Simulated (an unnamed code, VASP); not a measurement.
# BP: VASP beside the unnamed code

The input POSCAR:

```
BP
1.0
   -0.0176534898      2.2733453358      2.2733453358
    2.2733453358     -0.0176534898      2.2733453358
    2.2733453358      2.2733453358     -0.0176534898
B P
1 1
Direct
   -0.0002845727     -0.0002845727     -0.0002845727
    0.2502845727      0.2502845727      0.2502845727
```

The input INCAR.step1:

```
SYSTEM = BP
PREC = Accurate
ENCUT = 520
ISMEAR = 0
SIGMA = 0.01
LREAL = .FALSE.
LASPH = .TRUE.
NELM = 80
NBANDS = 11
GGA = PE
ALGO = Normal
EDIFF = 1E-4
LWAVE = .TRUE.
LCHARG = .FALSE.
```

The input INCAR.step2:

```
SYSTEM = BP
PREC = Accurate
ENCUT = 520
EDIFF = 1E-6
ISMEAR = 0
SIGMA = 0.01
LREAL = .FALSE.
LASPH = .TRUE.
NELM = 80
ALGO = Normal
ISIF = 2
LWAVE = .FALSE.
LCHARG = .TRUE.
METAGGA = R2SCAN
LMIXTAU = .TRUE.
LELF = .TRUE.
LVHAR = .TRUE.
NBANDS = 11
ISTART = 1
```

The input KPOINTS:

```
regular mesh
0
G
  10 10 10
  0 0 0
```

Input for the unnamed code:

```yaml
crystal:
  lattice:
    - [-0.0176534898, 2.2733453358, 2.2733453358]
    - [2.2733453358, -0.0176534898, 2.2733453358]
    - [2.2733453358, 2.2733453358, -0.0176534898]
  atoms:
    - { symbol: B, position: [-0.0002845727, -0.0002845727, -0.0002845727] }
    - { symbol: P, position: [0.2502845727, 0.2502845727, 0.2502845727] }
kpoints:
  mp_grid: { grid: [10, 10, 10] }
  band_path:
    path:
      - [0.0, 0.0, 0.0]
      - [-0.5, -0.5, 0.0]
      - [-0.375, -0.375, 0.25]
      - [-0.375, 0.0, 0.375]
      - [0.0, 0.0, 0.5]
      - [-0.5, -0.25, 0.25]
      - [0.001302, 0.414062, 0.414062]
    npoints: 1
hamiltonian:
  xc: r2scan
scf:
  occupations: { method: fixed }
  n_extra_bands: 4
output:
  forces: true
  stress: true
  eigenvalues: true
```

Change from the starting cell: epitaxial_111 strain +1.0%.

Alike in both runs: task single point; functional r2SCAN; k mesh 10 × 10 × 10; no spin polarisation.

|  | VASP | unnamed code |
| --- | --- | --- |
| version | VASP 6.6.1 | unnamed code |
| potentials or method | VASP PAW PBE potentials, release 64 (B, P) | plane waves, PAW |
| plane-wave cutoff (eV) | 520 | 500 |
| occupations | gaussian, width 0.01 eV | fixed |
| valence electrons in the cell | 8 | 8 |

|  | VASP | unnamed code | unnamed code less VASP |
| --- | --- | --- | --- |
| gap on the k mesh at the Fermi level (eV) | 1.41 | 1.38 | -0.029 |
| pressure (GPa) | -3.5 | -3.0 | +0.49 |
| traceless stress, the component that is largest in VASP (GPa) | 1.48 | 1.48 | -0.003 |

VASP's potentials were made for PBE, not for r2SCAN.

Cost of the runs:

- unnamed code: 2.6 s of wall time on 2 threads of an AMD EPYC 7R13 (Zen 3), started by `dft run input.yaml --threads 2 --pin off --max-ram 29491MiB --backend cpu --events-out ev --progress --plain --runs-dir out`.

Each run was timed once on a shared host, so it is rough. A run may also have computed things that aren't shown. The unnamed code was a development build.
